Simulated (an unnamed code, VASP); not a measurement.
## Mg in VASP and in the unnamed code

```
CELL_PARAMETERS angstrom
3.03544 0.00000 0.00000
0.00000 3.03544 0.00000
0.00000 0.00000 3.03544
ATOMIC_POSITIONS crystal
Mg 0.00000 0.00000 0.00000
```

Alike in both runs: functional PBE; k mesh 6 × 6 × 6; occupations gaussian, width 0.1 eV; no spin polarisation.

The unnamed code relaxed the structure, and its values are those at the end. VASP's run is a single point on that final structure, the one shown.

|  | VASP | unnamed code |
| --- | --- | --- |
| version | VASP 6.6.1 | unnamed code |
| potentials or method | VASP PAW PBE potentials, release 64 (Mg) | scalar-relativistic, plane waves, PAW |
| plane-wave cutoff (eV) | 600 | 420 |
| valence electrons in the cell | 2 | 10 |

```csv
,VASP,unnamed code,unnamed code less VASP
gap on the k mesh at the Fermi level (eV),none,none,-
pressure (GPa),0.0,0.1,+0.06
```

A gap of «none» marks a metal or a gap that the smearing closes. VASP's potentials hold 2 valence electrons a cell and the unnamed code's 10, so a difference there can come from the potentials and not from the codes.
